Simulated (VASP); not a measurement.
Runs of VASP 6.6.1 on AlRu (CsCl type). The structure is that of space group Pm-3m (No. 221), or close to it. The cells are those of the table. 

| task | cell | gap on the mesh (eV) | pressure (GPa) |
| --- | --- | --- | --- |
| single point | a = 2.589 Å, 2 atoms | none | (a) |
| single point | a = 3.004 Å, 2 atoms | none | 0.0 |
| single point | a = 2.462 Å, 2 atoms | none | 438.1 |
| relaxation of cell and atoms | relaxed from a = 2.928 Å, 2 atoms | none | -0.1 |

Alike in all rows: level PBE; potentials or basis VASP PAW PBE potentials, release 64 (Ru_pv, Al); no spin polarisation; k mesh 13 × 13 × 13; cutoff (eV) 500; smearing fermi-dirac 0.1 eV.

**Question.** Estimate the missing entries.

**Answer.** (a) 238.2.

Caveats: the cell stands under pressure (at least some runs); an empty level that is flat over the whole mesh can mark a ghost state of the potentials, or a narrow d or f band (at least some runs).

A k mesh can miss the band edges, and the runs leave out spin-orbit coupling on Ru.

A gap of «none» marks levels without a gap at the run's occupations.

Wall-clock times with 2 atoms in the input: PBE single point (3 runs), 9.6 s to 2.4 min each; PBE cell relaxation, 33 s. They ran on one MPI rank of Intel Xeon (Emerald Rapids) or Intel Xeon 8481C. The times give a sense of scale, and aren't a controlled comparison. The machines were shared, so the times are rough.
